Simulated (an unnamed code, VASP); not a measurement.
## NbC2: VASP beside the unnamed code

```
CELL_PARAMETERS angstrom
2.73261 0.00000 0.00000
-1.36631 2.36651 0.00000
0.00000 0.00000 10.62691
ATOMIC_POSITIONS crystal
Nb 0.33333 0.66667 0.25000
Nb 0.66667 0.33333 0.75000
C 0.33333 0.66667 0.62300
C 0.66667 0.33333 0.12300
C 0.33333 0.66667 0.87700
C 0.66667 0.33333 0.37700
```

Change from the starting cell: species swapped into the MoS2 type (P6_3/mmc, No. 194).

Alike in both runs: task single point; functional PBE; k mesh 6 × 6 × 2; occupations gaussian, width 0.1 eV; no spin polarisation.

|  | VASP | unnamed code |
| --- | --- | --- |
| version | VASP 6.6.1 | unnamed code |
| potentials or method | VASP PAW PBE potentials, release 64 (Nb_sv, C) | scalar-relativistic, plane waves, PAW |
| plane-wave cutoff (eV) | 520 | 420 |
| valence electrons in the cell | 42 | 42 |

The unnamed code gave:

```
gap on the k mesh at the Fermi level (eV) : none
rms of the force components (eV/Å)        : 0.357
```

Question: Which values does VASP return?

Answer: gap on the k mesh at the Fermi level (eV): none; rms of the force components (eV/Å): 0.345.

Atom by atom the forces differ by 0.012 eV/Å (rms over components). A gap of «none» marks a metal or a gap that the smearing closes. With one functional, cell and mesh, what is left measures potentials, basis and numerics.

The k mesh is coarse, so the values compare programs but aren't converged.

How long it took:

|  | VASP | unnamed code |
| --- | --- | --- |
| wall time | not given | 0.56 s |
| run on | 1 core | 1 thread |
| processor | Intel Xeon 6975P-C (Granite Rapids) | AMD EPYC 9R45 (Zen 5) |
| launch command | `mpirun -np 1 vasp_std > vasp.out` | `dft run input.yaml --threads 1 --pin off --max-ram 2560MiB --backend cpu --events-out ev --progress --plain --runs-dir out` |

Each run was timed once on a shared host, so it is rough. A run may also have computed things that aren't shown. The unnamed code was a development build. These times show the scale of the cost.
